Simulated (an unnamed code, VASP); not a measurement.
**One calculation of MgRh, two programs**

```
Mg Rh
1.0
     3.09920    0.00000    0.00000
     0.00000    3.09920    0.00000
     0.00000    0.00000    3.09920
Mg Rh
1 1
Direct
  0.98500 0.98500 0.98500
  0.51500 0.51500 0.51500
```

Change from the starting cell: shortest bond scaled by 0.94, PAW files.

Alike in both runs: task electric field gradients; functional LDA; k mesh 10 × 10 × 10; occupations fermi-dirac, width 0.05 eV; no spin polarisation.

|  | VASP | unnamed code |
| --- | --- | --- |
| version | VASP 6.6.1 | unnamed code |
| potentials or method | VASP PAW LDA potentials, release 64 (Mg, Rh_pv) | PAW with the unnamed code's default frozen-core files, scalar-relativistic |
| plane-wave cutoff (eV) | 520 | 420 |
| valence electrons in the cell | 17 | 27 |

```tsv
	VASP	unnamed code	unnamed code less VASP
pressure (GPa)	-5.5	-5.2	+0.30
traceless stress, the component that is largest in VASP (GPa)	0.79	0.78	-0.009
rms of the force components (eV/Å)	0.514	0.509	-0.0043
size of Vzz on the site where it differs most (V/Å²)	0.6	0.1	-0.51
```

LDA's correlation is that of Perdew and Zunger in VASP and of Perdew and Wang (1992) in the unnamed code. Atom by atom the forces differ by 0.004 eV/Å (rms over components). VASP's potentials hold 17 valence electrons a cell and the unnamed code's 27, so a difference there can come from the potentials and not from the codes.

How long it took:

|  | VASP | unnamed code |
| --- | --- | --- |
| wall time | not given | 4.1 s |
| run on | 1 core | 1 thread |
| processor | AMD EPYC 7R43 (Zen 3) | Intel Xeon Platinum 8488C (Sapphire Rapids) |
| launch command | `mpirun -np 1 vasp_std > vasp.out` | `dft run input.yaml --threads 1 --pin off --max-ram 2048MiB --backend cpu --events-out ev --progress --plain --runs-dir out` |

Each run was timed once on a host shared with other jobs, which can slow it. A time includes anything else that the run computed. The unnamed code was a development build.
